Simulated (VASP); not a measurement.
Crystal: Al3B2Sb.

```
Al B Sb
1.0
     2.88205   -3.55193    0.00000
     2.88205    3.55193    0.00000
     0.00000    0.00000    5.15634
Al B Sb
3 2 1
Direct
  0.00000 0.50000 0.50000
  0.50000 0.00000 0.50000
  0.50000 0.50000 0.50000
  0.00000 0.50000 0.00000
  0.50000 0.00000 0.00000
  0.00000 0.00000 0.00000
```

The cell was generated, and may not be a known phase.

- Program: VASP 6.6.1
- Task: relaxation of cell and atoms
- Functional: PBE
- Potentials or basis: VASP PAW PBE potentials, release 64 (Al, B, Sb)
- Cutoff: 500 eV
- k mesh: 4 × 4 × 3
- Occupations: gaussian, width 0.2 eV
- Spin: no spin polarisation

At the start: pressure 7.7 GPa; volume 17.59 Å³/atom.

Question: How do energy, volume and symmetry change on relaxing?

Answer: Over 7 steps the energy falls by 477.8 meV/atom and the volume is 17.89 Å³/atom (+1.7 %); space group Cmmm (No. 65, to 0.1 Å) before and after.

Step by step:
```csv
step,energy change (eV),largest force (eV/Å),pressure (GPa),volume (Å³)
1,0.0000,0.0000,7.73,105.57
2,-1.6242,0.0000,-4.30,118.19
3,-2.0343,0.0000,-8.48,126.56
4,-2.4848,0.0000,0.65,112.88
5,-2.6583,0.0000,-3.97,117.22
6,-2.8536,0.0000,-0.91,109.44
7,-2.8665,0.0000,0.24,107.33
```

Final structure:
```
CELL_PARAMETERS angstrom
3.13494 -4.09033 0.00000
3.13494 4.09033 0.00000
0.00000 0.00000 4.18515
ATOMIC_POSITIONS crystal
Al 0.00000 0.50000 0.50000
Al 0.50000 0.00000 0.50000
Al 0.50000 0.50000 0.50000
B 0.00000 0.50000 0.00000
B 0.50000 0.00000 0.00000
Sb 0.00000 0.00000 0.00000
```

Caveat: the k points lie up to 0.50 Å⁻¹ apart in the final cell, too coarse for converged energies and pressures of a metal; a cell axis changed by over 15 % at a fixed basis, so the end point is rough.

Cost: the PBE cell relaxation behind this (6 atoms in its input) needed 2 min on one MPI rank of Intel Xeon 8481C. The command was `mpirun -np 1 vasp_std > vasp.out`. The host was shared, so the time is rough.
